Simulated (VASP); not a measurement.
Wanted: the native input for a VASP 6.6.1 run.

* Task: single point
* Functional: HSE06
* Potentials or basis: VASP PAW PBE potentials, release 64 (B, N)
* Cutoff: 520 eV
* k mesh: 9 × 9 × 4
* Occupations: gaussian, width 0.01 eV
* Spin: no spin polarisation
* Dipole correction: no
* Grid for exact exchange (PRECFOCK): Normal
* Further INCAR settings: ALGO = Normal; EDIFF = 1e-06; NBANDS = 16
* Share of exact exchange: 0.25
* Screening parameter: 0.2079 1/Å

Crystal: BN.

```xyz
4
Lattice="2.5439 0.0000 0.0000 -1.2720 2.2031 0.0000 0.0000 0.0000 4.2920" Properties=species:S:1:pos:R:3 pbc="T T T"
B     0.0000    1.4688   -0.0006
B     1.2720    0.7344    2.1454
N     0.0000    1.4688    1.6101
N     1.2720    0.7344    3.7561
```

This cell differs from its parent crystal: uniaxial z strain +2.0%.

The input as run:

POSCAR

```
BN
1.0
    2.5439499996      0.0000000000      0.0000000000
   -1.2719749998      2.2031253256      0.0000000000
    0.0000000000      0.0000000000      4.2919716483
B N
2 2
Direct
    0.3333333333      0.6666666667     -0.0001346901
    0.6666666667      0.3333333333      0.4998653099
    0.3333333333      0.6666666667      0.3751346901
    0.6666666667      0.3333333333      0.8751346901
```

INCAR.step1

```
SYSTEM = BN
PREC = Accurate ; ENCUT = 520
EDIFF = 1E-5 ; ISMEAR = 0
SIGMA = 0.01 ; LREAL = .FALSE.
LASPH = .TRUE. ; NELM = 60
ALGO = Normal ; ISIF = 2
LWAVE = .TRUE. ; NBANDS = 16
GGA = PE
```

INCAR.step2

```
SYSTEM = BN
PREC = Accurate ; ENCUT = 520
EDIFF = 1E-6 ; ISMEAR = 0
SIGMA = 0.01 ; LREAL = .FALSE.
LASPH = .TRUE. ; NELM = 60
ALGO = Normal ; ISIF = 2
LWAVE = .FALSE. ; LCHARG = .TRUE.
GGA = PE ; LHFCALC = .TRUE.
HFSCREEN = 0.2079 ; PRECFOCK = Normal
LELF = .TRUE. ; LVHAR = .TRUE.
NBANDS = 16 ; ISTART = 1
```

KPOINTS

```
regular mesh
0
G
  9 9 4
  0 0 0
```

Potentials or basis: VASP PAW PBE potentials, release 64 (B, N).

Command:

```sh
$ cat potpaw_PBE.64/B/POTCAR potpaw_PBE.64/N/POTCAR > POTCAR
$ cp INCAR.step1 INCAR
$ mpirun -np 1 vasp_std > vasp.out
$ cp INCAR.step2 INCAR
$ mpirun -np 1 vasp_std > vasp.out
```

Results of the run:

The pressure is -11.2 GPa and the largest force is 0.017 eV/Å. The band gap on the k mesh is 6.52 eV (least direct gap 9.52 eV).

Caveat: the cell differs from its parent crystal (uniaxial z strain +2.0%); the stress differs along the axes, from -24 to -5 GPa; the structure was generated, so it needn't be the stable form of BN; the PAW data sets were made with another functional, which shifts forces and pressure a little.

It took 76 min on 1 thread of Intel(R) Xeon(R) Platinum 8259CL CPU @ 2.50GHz (Skylake/Cascade Lake), on a shared host, peak memory 0.26 GiB.
